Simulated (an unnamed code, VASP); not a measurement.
Sc3NbO2: VASP beside the unnamed code

```xyz
6
Lattice="3.1410 0.0000 0.0000 -1.5705 2.7202 0.0000 0.0000 0.0000 10.1885" Properties=species:S:1:pos:R:3 pbc="T T T"
Sc    1.5705    0.9067    2.4370
Sc    0.0000    1.8135    7.7515
Sc    0.0000    0.0000    5.0943
Nb    0.0000    0.0000    0.0000
O     1.5705    0.9067    6.3426
O     0.0000    1.8135    3.8459
```

Alike in both runs: functional PBE; k mesh 12 × 12 × 4; occupations fermi-dirac, width 0.15 eV; no spin polarisation.

The unnamed code relaxed the structure, and its values are those at the end. VASP's run is a single point on that final structure, the one shown.

|  | VASP | unnamed code |
| --- | --- | --- |
| version | VASP 6.6.1 | unnamed code |
| potentials or method | VASP PAW PBE potentials, release 64 (Sc_sv, Nb_sv, O) | scalar-relativistic, plane waves, PAW |
| plane-wave cutoff (eV) | 600 | 420 |
| valence electrons in the cell | 58 | 58 |

|  | VASP | unnamed code | unnamed code less VASP |
| --- | --- | --- | --- |
| gap on the k mesh at the Fermi level (eV) | none | none | - |
| pressure (GPa) | 0.4 | 0.0 | -0.40 |
| rms of the force components (eV/Å) | 0.017 | 0.000 | -0.0168 |

A gap of «none» marks a metal or a gap that the smearing closes.

Run times:

|  | VASP | unnamed code |
| --- | --- | --- |
| wall time | not given | 78 s |
| run on | 1 core | 1 thread |
| processor | virtual AMD Turin | Intel Xeon at 2.7 GHz |
| launch command | `mpirun -np 1 vasp_std > vasp.out` | `dft run input.yaml --threads 1 --pin off --max-ram 2560MiB --backend cpu --events-out ev --progress --plain --runs-dir out` |

Each time is that of a single run on a host shared with other jobs, which can slow it. The unnamed code's time covers its whole relaxation, of 6 steps. The unnamed code was a development build. These times show the scale of the cost.
